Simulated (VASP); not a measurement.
# MnI3 (Pm-3m) in VASP: further runs

The runs below take MnI3 through single point, with PBE+U, LDA+U.

Everything below comes from runs of VASP 6.6.1. Logs are shortened: lines on timing, memory, paths and dates and some standing lists are left out, and cuts for length are marked.

**1. The cell of the first run**

The structure is cubic, space group Pm-3m (No. 221). The conventional cell has a = 5.711 Å, b = 5.711 Å, c = 5.711 Å, α = 90.00°, β = 90.00°, γ = 90.00°. Mn (site symmetry m-3m) has 6 I at 2.86 Å within 3.8 Å. I (site symmetry 4/mmm) has 2 Mn at 2.86 Å within 3.8 Å.

**2. Single point, PBE+U, collinear spin (46.56 Å³/atom)**

The input, INCAR:

```
SYSTEM = MnI3
ALGO = Normal ; EDIFF = 1E-6
ENCUT = 520 ; GGA = PE
ISIF = 2 ; ISMEAR = 0
ISPIN = 2 ; LASPH = .TRUE.
LCHARG = .TRUE. ; LDAU = .TRUE.
LDAUJ = 0 0 ; LDAUL = 2 -1
LDAUPRINT = 1 ; LDAUTYPE = 2
LDAUU = 3.9 0 ; LELF = .TRUE.
LMAXMIX = 4 ; LORBIT = 11
LREAL = .FALSE. ; LVHAR = .TRUE.
LWAVE = .FALSE. ; MAGMOM = 5.01 -0.15 -0.15 -0.15
NBANDS = 29 ; NELM = 150
PREC = Accurate ; SIGMA = 0.05
```

The input, KPOINTS:

```
k-points
0
G
  6 6 6
  0 0 0
```

The input, POSCAR:

```
MnI3
1.0
    5.7107147180      0.0000000000      0.0000000000
    0.0000000000      5.7107147180      0.0000000000
    0.0000000000      0.0000000000      5.7107147180
Mn I
1 3
Direct
    0.0000000000      0.0000000000      0.0000000000
    0.5000000000      0.0000000000      0.0000000000
    0.0000000000      0.0000000000      0.5000000000
    0.0000000000      0.5000000000      0.0000000000
```

Potentials or basis: VASP PAW PBE potentials, release 64 (Mn_pv, I).

Launch:

```
$ cat potpaw_PBE.64/Mn_pv/POTCAR potpaw_PBE.64/I/POTCAR > POTCAR
$ mpirun -np 1 vasp_std > vasp.out
```

OUTCAR:

```text
SYSTEM = MnI3
   EDIFF = 1E-6
   ENCUT = 520
   GGA = PE
   ISIF = 2
   ISMEAR = 0
   ISPIN = 2
   LASPH = .TRUE.
   LORBIT = 11
   LREAL = .FALSE.
   NELM = 150
   PREC = Accurate

 ion  position               nearest neighbor table
   1  0.000  0.000  0.000-   2 2.86   3 2.86   4 2.86   3 2.86   4 2.86   2 2.86
   2  0.500  0.000  0.000-   1 2.86   1 2.86
   3  0.000  0.000  0.500-   1 2.86   1 2.86
   4  0.000  0.500  0.000-   1 2.86   1 2.86

  LATTYP: Found a simple cubic cell.
 ALAT       =     5.7107147180

  Lattice vectors:

 A1 = (   5.7107147180,   0.0000000000,   0.0000000000)
 A2 = (   0.0000000000,   5.7107147180,   0.0000000000)
 A3 = (   0.0000000000,   0.0000000000,   5.7107147180)

Analysis of symmetry for initial positions (statically):
=====================================================================
 Subroutine PRICEL returns:
 Original cell was already a primitive cell.

 Routine SETGRP: Setting up the symmetry group for a
 simple cubic supercell.

 Subroutine GETGRP returns: Found 48 space group operations
 (whereof 48 operations were pure point group operations)
 out of a pool of 48 trial point group operations.

The static configuration has the point symmetry O_h .

Analysis of symmetry for dynamics (positions and initial velocities):
=====================================================================
 Subroutine PRICEL returns:
 Original cell was already a primitive cell.

 Routine SETGRP: Setting up the symmetry group for a
 simple cubic supercell.

 Subroutine GETGRP returns: Found 48 space group operations
 (whereof 48 operations were pure point group operations)
 out of a pool of 48 trial point group operations.

The dynamic configuration has the point symmetry O_h .

Analysis of structural, dynamic, and magnetic symmetry:
=====================================================================
 Subroutine PRICEL returns:
 Original cell was already a primitive cell.

 Routine SETGRP: Setting up the symmetry group for a
 simple cubic supercell.

 Subroutine GETGRP returns: Found 48 space group operations
 (whereof 48 operations were pure point group operations)
 out of a pool of 48 trial point group operations.

The overall configuration has the point symmetry O_h .

 Subroutine INISYM returns: Found 48 space group operations
 (whereof 48 operations are pure point group operations),
[... 166 lines left out ...]
  o =  0.9377  v =  1.0000  0.0000  0.0000  0.0000  0.0000  0.0000  0.0000  0.0000  0.0000  0.0000      0.0000  0.0000  0.0000  0.0000  0.0000  0.0000  0.0000  0.0000  0.0000  0.0000
  o =  0.9377  v =  0.0000 -0.0397 -0.0000 -0.9992  0.0000  0.0000  0.0000  0.0000  0.0000  0.0000      0.0000  0.0000  0.0000  0.0000  0.0000  0.0000  0.0000  0.0000  0.0000  0.0000
  o =  0.9377  v =  0.0000  0.9992  0.0000 -0.0397  0.0000  0.0000  0.0000  0.0000  0.0000  0.0000      0.0000  0.0000  0.0000  0.0000  0.0000  0.0000  0.0000  0.0000  0.0000  0.0000

 number of electron      34.0000014 magnetization       4.1916769

 Free energy of the ion-electron system (eV)
  ---------------------------------------------------
  ext. energy  EPLUGINS =         0.00000000
  ---------------------------------------------------
  free energy    TOTEN  =       -12.84812881 eV

  energy without entropy =      -12.84255015  energy(sigma->0) =      -12.84533948

 E-fermi :   0.7136     XC(G=0):  -7.1008

 val. band max:        0.7070328050   @ k =   0.3333   0.3333   0.3333
 cond. band min:       0.7138285579   @ k =   0.5000   0.3333   0.3333
 fundamental gap:      0.0067957530
 Fermi energy:         0.7136069220

 spin component 1

 k-point     1 :       0.0000    0.0000    0.0000
  band No.  band energies     occupation
      1     -49.9697      1.00000
      2     -49.9697      1.00000
      3     -49.9697      1.00000
      4     -11.4091      1.00000
      5     -10.5696      1.00000
      6     -10.5696      1.00000
[... 629 lines left out ...]
     28       9.6527      0.00000
     29       9.6546      0.00000
 Fermi energy:         0.7136069220

 spin component 2

 k-point     1 :       0.0000    0.0000    0.0000
  band No.  band energies     occupation
      1     -45.1630      1.00000
      2     -45.1630      1.00000
      3     -45.1630      1.00000
      4     -11.4902      1.00000
      5     -10.6386      1.00000
      6     -10.6386      1.00000
[... 629 lines left out ...]
     28       9.7836      0.00000
     29       9.7836      0.00000

------------------------ aborting loop because EDIFF is reached ----------------------------------------

  FORCE on cell =-STRESS in cart. coord.  units (eV):
  Direction    XX          YY          ZZ          XY          YZ          ZX
  --------------------------------------------------------------------------------------
  -------------------------------------------------------------------------------------
  Total        0.1795481      0.1795481      0.1795481     -0.0000000      0.0000000      0.0000000
  in kB        1.5446142      1.5446142      1.5446142     -0.0000000      0.0000000      0.0000000
  external PRESSURE =       1.5446142 kB  Pullay stress =       0.0000000 kB

 VOLUME and BASIS-vectors are now :
 -----------------------------------------------------------------------------
  energy-cutoff  :      520.00
  volume of cell :      186.24
      direct lattice vectors                 reciprocal lattice vectors
     5.710714718  0.000000000  0.000000000     0.175109430  0.000000000  0.000000000
     0.000000000  5.710714718  0.000000000     0.000000000  0.175109430  0.000000000
     0.000000000  0.000000000  5.710714718     0.000000000  0.000000000  0.175109430

 POSITION                                       TOTAL-FORCE (eV/Angst)
 -----------------------------------------------------------------------------------
      0.00000      0.00000      0.00000         0.000000      0.000000      0.000000
      2.85536      0.00000      0.00000         0.000000      0.000000      0.000000
      0.00000      0.00000      2.85536         0.000000      0.000000      0.000000
      0.00000      2.85536      0.00000         0.000000      0.000000      0.000000
 -----------------------------------------------------------------------------------
    total drift:                                0.000000     -0.000000     -0.000000

  FREE ENERGIE OF THE ION-ELECTRON SYSTEM (eV)
  ---------------------------------------------------
  free  energy   TOTEN  =       -12.8481288117 eV

  energy  without entropy=      -12.8425501485  energy(sigma->0) =      -12.84533948

 total charge

# of ion       s       p       d       tot
------------------------------------------
    1        0.224   6.152   4.858  11.233
    2        1.512   2.754   0.011   4.277
    3        1.512   2.754   0.011   4.277
    4        1.512   2.754   0.011   4.277
--------------------------------------------------
tot          4.761  14.413   4.890  24.065

 magnetization (x)

# of ion       s       p       d       tot
------------------------------------------
    1        0.050   0.035   4.424   4.510
    2        0.002  -0.138   0.003  -0.132
    3        0.002  -0.138   0.003  -0.132
    4        0.002  -0.138   0.003  -0.132
--------------------------------------------------
tot          0.057  -0.377   4.434   4.114
```

OSZICAR:

```text
N       E                     dE             d eps       ncg     rms          rms(c)
DAV:   1     0.212805871509E+03    0.21281E+03   -0.15093E+04  2640   0.955E+02
DAV:   2     0.455430991479E+01   -0.20825E+03   -0.19743E+03  2706   0.216E+02
DAV:   3    -0.132684489571E+02   -0.17823E+02   -0.17584E+02  2887   0.634E+01
DAV:   4    -0.137564361248E+02   -0.48799E+00   -0.48771E+00  2989   0.107E+01
DAV:   5    -0.137662514856E+02   -0.98154E-02   -0.98151E-02  2937   0.156E+00    0.123E+01
DAV:   6    -0.129719168977E+02    0.79433E+00   -0.10932E+01  2608   0.411E+01    0.197E+01
DAV:   7    -0.126072555225E+02    0.36466E+00   -0.51494E+00  2498   0.202E+01    0.729E+00
DAV:   8    -0.128371210920E+02   -0.22987E+00   -0.33888E-01  2625   0.417E+00    0.460E+00
DAV:   9    -0.127131210980E+02    0.12400E+00   -0.31922E-01  2460   0.365E+00    0.342E+00
DAV:  10    -0.127995048645E+02   -0.86384E-01   -0.54487E-02  2450   0.174E+00    0.205E+00
DAV:  11    -0.128436455562E+02   -0.44141E-01   -0.30907E-02  2442   0.139E+00    0.746E-01
DAV:  12    -0.128475977219E+02   -0.39522E-02   -0.51239E-03  2693   0.385E-01    0.325E-01
DAV:  13    -0.128477716007E+02   -0.17388E-03   -0.79440E-04  2503   0.184E-01    0.283E-01
DAV:  14    -0.128480734089E+02   -0.30181E-03   -0.17330E-04  2593   0.128E-01    0.133E-01
DAV:  15    -0.128481305242E+02   -0.57115E-04   -0.11322E-04  2632   0.880E-02    0.531E-02
DAV:  16    -0.128481296191E+02    0.90512E-06   -0.44511E-05  2505   0.490E-02    0.188E-02
DAV:  17    -0.128481288117E+02    0.80739E-06   -0.27058E-06  2555   0.970E-03
   1 F= -.12848129E+02 E0= -.12845339E+02  d E =-.557866E-02  mag=     4.1917
```

Run time: 2.4 min. Hardware: 1 thread of Intel Xeon 6975P-C (Granite Rapids), shared host; peak memory 0.39 GiB.

What came out:

```yaml
Free_energy: -12.8481 eV
Pressure: 0.2 GPa
Net_moment: 4.19 μB per cell
Site_moments: Mn +4.51; I -0.13 μB
Valence_electrons_inside_the_program's_atomic_spheres: Mn 11.23; I 4.28
```

Eigenvalues of the final occupation matrices:
| site | spin | trace | eigenvalues |
| --- | --- | --- | --- |
| site 1 d | 1 | 4.65 | 0.92 0.92 0.94 0.94 0.94 |
| site 1 d | 2 | 0.22 | 0.02 0.02 0.02 0.08 0.08 |

Caveat: spin-orbit coupling is left out, which moves the levels of the heavy elements.

**3. Single point, PBE+U, collinear spin, ferromagnetic start**

This run uses another cell than the first one, of 47.51 Å³/atom.

The input, INCAR:

```
PREC     = Accurate       # precision mode
ENCUT    = 520            # plane-wave cutoff, eV
EDIFF    = 1E-6           # SCF threshold, eV
ISMEAR   = 0              # smearing method
SIGMA    = 0.05           # smearing width, eV
LREAL    = F              # projectors in reciprocal space
LASPH    = T              # aspherical terms in the spheres
NELM     = 150            # most SCF steps
ALGO     = Normal         # electronic algorithm
ISIF     = 2              # what is computed and relaxed
LWAVE    = F              # write WAVECAR
LCHARG   = T              # write CHGCAR
ISPIN    = 2              # spin polarisation
MAGMOM   = 5.04 0 0 0     # initial moments
LORBIT   = 11             # projections on sites
LMAXMIX  = 4              # l up to which the mixer works
LDAU     = T              # DFT+U
LDAUTYPE = 2            
LDAUL    = 2 -1           # shell
LDAUU    = 3.9 0          # U, eV
LDAUJ    = 0 0          
LDAUPRINT= 1            
GGA      = PE             # functional
LELF     = T              # ELF
LVHAR    = T            
NBANDS   = 29             # bands
```

The input, KPOINTS:

```
regular mesh
0
Gamma
  6 6 6
```

The input, POSCAR:

```
MnI3
1.0
    5.7493017988      0.0000000000      0.0000000000
    0.0000000000      5.7493017988      0.0000000000
    0.0000000000      0.0000000000      5.7493017988
Mn I
1 3
Direct
    0.0000000000      0.0000000000      0.0000000000
    0.5000000000      0.0000000000      0.0000000000
    0.0000000000      0.0000000000      0.5000000000
    0.0000000000      0.5000000000      0.0000000000
```

Potentials or basis: VASP PAW PBE potentials, release 64 (Mn_pv, I).

Launch:

```
$ cat potpaw_PBE.64/Mn_pv/POTCAR potpaw_PBE.64/I/POTCAR > POTCAR
$ mpirun -np 1 vasp_std > vasp.out
```

OUTCAR:

```text
PREC = Accurate
   ENCUT = 520
   EDIFF = 1E-6
   ISMEAR = 0
   LREAL = F
   LASPH = T
   NELM = 150
   ISIF = 2
   ISPIN = 2
   LORBIT = 11
   GGA = PE

 ion  position               nearest neighbor table
   1  0.000  0.000  0.000-   2 2.87   3 2.87   4 2.87   3 2.87   4 2.87   2 2.87
   2  0.500  0.000  0.000-   1 2.87   1 2.87
   3  0.000  0.000  0.500-   1 2.87   1 2.87
   4  0.000  0.500  0.000-   1 2.87   1 2.87

  LATTYP: Found a simple cubic cell.
 ALAT       =     5.7493017988

  Lattice vectors:

 A1 = (   5.7493017988,   0.0000000000,   0.0000000000)
 A2 = (   0.0000000000,   5.7493017988,   0.0000000000)
 A3 = (   0.0000000000,   0.0000000000,   5.7493017988)

Analysis of symmetry for initial positions (statically):
=====================================================================
[... 1513 lines left out ...]
     29       9.5972      0.00000

------------------------ aborting loop because EDIFF is reached ----------------------------------------

  FORCE on cell =-STRESS in cart. coord.  units (eV):
  Direction    XX          YY          ZZ          XY          YZ          ZX
  --------------------------------------------------------------------------------------
  -------------------------------------------------------------------------------------
  Total       -0.1900427     -0.1900427     -0.1900427     -0.0000000      0.0000000     -0.0000000
  in kB       -1.6021986     -1.6021986     -1.6021986     -0.0000000      0.0000000     -0.0000000
  external PRESSURE =      -1.6021986 kB  Pullay stress =       0.0000000 kB

 VOLUME and BASIS-vectors are now :
 -----------------------------------------------------------------------------
  energy-cutoff  :      520.00
  volume of cell :      190.04
      direct lattice vectors                 reciprocal lattice vectors
     5.749301799  0.000000000  0.000000000     0.173934164  0.000000000  0.000000000
     0.000000000  5.749301799  0.000000000     0.000000000  0.173934164  0.000000000
     0.000000000  0.000000000  5.749301799     0.000000000  0.000000000  0.173934164

 POSITION                                       TOTAL-FORCE (eV/Angst)
 -----------------------------------------------------------------------------------
      0.00000      0.00000      0.00000         0.000000      0.000000      0.000000
      2.87465      0.00000      0.00000         0.000000      0.000000      0.000000
      0.00000      0.00000      2.87465         0.000000      0.000000      0.000000
      0.00000      2.87465      0.00000         0.000000      0.000000      0.000000
 -----------------------------------------------------------------------------------
    total drift:                                0.000000      0.000000      0.000000

  FREE ENERGIE OF THE ION-ELECTRON SYSTEM (eV)
  ---------------------------------------------------
  free  energy   TOTEN  =       -12.8483319121 eV

  energy  without entropy=      -12.8427630090  energy(sigma->0) =      -12.84554746

 total charge

# of ion       s       p       d       tot
------------------------------------------
    1        0.220   6.146   4.854  11.221
    2        1.512   2.750   0.010   4.273
    3        1.512   2.750   0.010   4.273
    4        1.512   2.750   0.010   4.273
--------------------------------------------------
tot          4.757  14.397   4.885  24.039

 magnetization (x)

# of ion       s       p       d       tot
------------------------------------------
    1        0.050   0.035   4.445   4.530
    2        0.002  -0.141   0.003  -0.136
    3        0.002  -0.141   0.003  -0.136
    4        0.002  -0.141   0.003  -0.136
--------------------------------------------------
tot          0.056  -0.388   4.454   4.123
```

stdout:

```text
POSCAR found type information on POSCAR MnI
 POSCAR found :  2 types and       4 ions
 scaLAPACK will be used
 LDA part: xc-table for (Slater+PW92), standard interpolation
 POSCAR, INCAR and KPOINTS ok, starting setup
 FFT: planning ... GRIDC
 FFT: planning ... GRID_SOFT
 FFT: planning ... GRID
 WAVECAR not read
 entering main loop
```

Run time: 2.9 min. Hardware: 1 thread of Intel Xeon 6975P-C (Granite Rapids), shared host; peak memory 0.48 GiB.

What came out:

```yaml
Free_energy: -12.8483 eV
Pressure: -0.2 GPa
Net_moment: 4.20 μB per cell
Site_moments: Mn +4.53; I -0.14 μB
Valence_electrons_inside_the_program's_atomic_spheres: Mn 11.22; I 4.27
```

Levels at points of the mesh, in eV from the Fermi level:
Spin up:
| k point | band 15 | band 16 | band 17 | band 18 | band 19 | band 20 | band 21 | band 22 | band 23 | band 24 |
| --- | --- | --- | --- | --- | --- | --- | --- | --- | --- | --- |
| (0.00, 0.00, 0.00) | -0.60 | -0.60 | -0.60 | -0.29 | -0.29 | -0.29 | 0.90 | 4.97 | 6.61 | 6.61 |
| (0.50, 0.00, 0.00) | -1.41 | -0.84 | -0.84 | -0.77 | -0.41 | -0.41 | 3.79 | 5.80 | 6.28 | 6.91 |
| (0.50, 0.50, 0.00) | -1.09 | -1.09 | -0.82 | -0.82 | 0.25 | 0.30 | 5.35 | 5.35 | 5.53 | 6.97 |
| (0.50, 0.50, 0.50) | -1.76 | 0.25 | 0.25 | 0.25 | 0.31 | 0.31 | 4.64 | 4.64 | 4.64 | 5.34 |
Spin down:
```csv
k point,band 13,band 14,band 15,band 16,band 17,band 18
"(0.00, 0.00, 0.00)",-0.42,-0.42,-0.42,2.22,2.56,2.56
"(0.50, 0.00, 0.00)",-0.90,-0.54,-0.54,2.58,2.60,2.78
"(0.50, 0.50, 0.00)",-1.20,-1.20,0.10,2.72,3.20,3.20
"(0.50, 0.50, 0.50)",0.11,0.11,0.11,3.38,3.38,3.38
```

Eigenvalues of the final occupation matrices:
| site | spin | trace | eigenvalues |
| --- | --- | --- | --- |
| site 1 d | 1 | 4.66 | 0.92 0.92 0.94 0.94 0.94 |
| site 1 d | 2 | 0.21 | 0.02 0.02 0.02 0.07 0.07 |

Caveat: spin-orbit coupling is left out, which moves the levels of the heavy elements.

**4. Single point, LDA+U, collinear spin, ferromagnetic start**

This run uses another cell than the first one, of 47.51 Å³/atom.

The input, INCAR:

```
SYSTEM = MnI3
PREC = Accurate
ENCUT = 520
EDIFF = 1E-6
ISMEAR = 0
SIGMA = 0.05
LREAL = .False.
LASPH = .True.
NELM = 150
ALGO = Normal
ISIF = 2
LWAVE = .False.
LCHARG = .False.
ISPIN = 2
MAGMOM = 4 0 0 0
LORBIT = 11
LMAXMIX = 4
LDAU = .True.
LDAUTYPE = 2
LDAUL = 2 -1
LDAUU = 3.9 0
LDAUJ = 0 0
LDAUPRINT = 1
GGA = CA
NBANDS = 29
```

The input, KPOINTS:

```
regular mesh
0
Gamma
  6 6 6
  0 0 0
```

POSCAR is that of step 3.

Potentials or basis: VASP PAW LDA potentials, release 64 (Mn_pv, I).

Launch:

```
$ cat potpaw_LDA.64/Mn_pv/POTCAR potpaw_LDA.64/I/POTCAR > POTCAR
$ mpirun -np 1 vasp_std > vasp.out
```

It took 2.7 min on 1 thread of Intel Xeon 6975P-C (Granite Rapids), shared host; peak memory 0.37 GiB.

It converged, with:

```yaml
Free_energy: -14.0586 eV
Pressure: -2.4 GPa
Net_moment: 4.34 μB per cell
Site_moments: Mn +4.47; I -0.09 μB
Valence_electrons_inside_the_program's_atomic_spheres: Mn 11.25; I 4.26
```

Levels at points of the mesh, in eV from the Fermi level:
Spin up:
```csv
k point,band 15,band 16,band 17,band 18,band 19,band 20,band 21,band 22,band 23,band 24
"(0.00, 0.00, 0.00)",-0.63,-0.63,-0.63,-0.34,-0.34,-0.34,0.88,4.67,6.52,6.52
"(0.50, 0.00, 0.00)",-1.47,-0.87,-0.87,-0.81,-0.45,-0.45,3.77,5.70,6.01,6.83
"(0.50, 0.50, 0.00)",-1.15,-1.15,-0.85,-0.85,0.22,0.30,5.30,5.30,5.51,6.74
"(0.50, 0.50, 0.50)",-1.79,0.23,0.23,0.23,0.32,0.32,4.57,4.57,4.57,5.13
```
Spin down:
```
           k point  band 11  band 12  band 13  band 14  band 15  band 16  band 17  band 18  band 19  band 20
(0.00, 0.00, 0.00)    -0.69    -0.69    -0.37    -0.37    -0.37     1.91     2.25     2.25     2.25     2.51
(0.50, 0.00, 0.00)    -1.25    -1.25    -0.87    -0.49    -0.49     2.26     2.32     2.51     2.87     2.87
(0.50, 0.50, 0.00)    -1.22    -1.22    -1.18    -1.18     0.16     2.45     2.88     2.88     3.03     4.17
(0.50, 0.50, 0.50)    -1.76    -1.76     0.17     0.17     0.17     3.03     3.03     3.03     4.18     4.18
```

Eigenvalues of the final occupation matrices:
```tsv
site	spin	trace	eigenvalues
site 1 d	1	4.65	0.92 0.92 0.94 0.94 0.94
site 1 d	2	0.24	0.03 0.03 0.03 0.08 0.08
```

Caveat: spin-orbit coupling is left out, which moves the levels of the heavy elements. The state reached can hang on the start; a lower one may exist.

[end of part 1 of 2]
